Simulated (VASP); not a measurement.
Wanted: the native input for a VASP 6.6.1 run.

| Quantity | Value |
| --- | --- |
| Task | single point |
| Functional | LDA |
| Potentials or basis | VASP PAW LDA potentials, release 64 (Ru_pv, Si) |
| Cutoff | 500 eV |
| k mesh | 9 × 9 × 9 |
| Occupations | fermi-dirac, width 0.05 eV |
| Spin | no spin polarisation |
| Dipole correction | no |
| Further INCAR settings | ALGO = Normal; EDIFF = 1e-06; NBANDS = 16 |

The structure of SiRu lies in POSCAR:

```
SiRu
1.0
    2.9544985242      0.0000000000      0.0000000000
    0.0000000000      2.9544985242      0.0000000000
    0.0000000000      0.0000000000      2.9544985242
Ru Si
1 1
Direct
    0.0000000000      0.0000000000      0.0000000000
    0.5000000000      0.5000000000      0.5000000000
```

This cell differs from its parent crystal: volume scaled by 1.04.

These files were run (other wordings do the same):

INCAR

```
SYSTEM = SiRu
PREC = Accurate
ENCUT = 500
EDIFF = 1E-6
ISMEAR = -1
SIGMA = 0.05
LREAL = .False.
LASPH = .True.
NELM = 120
ALGO = Normal
ISIF = 2
LWAVE = .False.
LCHARG = .False.
NBANDS = 16
GGA_COMPAT = .False.
```

KPOINTS

```
regular mesh
0
Gamma
  9 9 9
  0 0 0
```

Potentials or basis: VASP PAW LDA potentials, release 64 (Ru_pv, Si).

Launch:

```sh
$ cat potpaw_LDA.64/Ru_pv/POTCAR potpaw_LDA.64/Si/POTCAR > POTCAR
$ mpirun -np 1 vasp_std > vasp.out
```

It gave:

```json
{"Pressure": "-15.0 GPa", "Band gap on the k mesh": "zero (band 9 reaches 12.87 eV, above the bottom of band 10 at 12.60 eV)"}
```

It took 13 s on 1 thread of AMD EPYC 7R43 64-Core Processor (Zen 3), with other jobs on the host, peak memory 0.1 GiB.
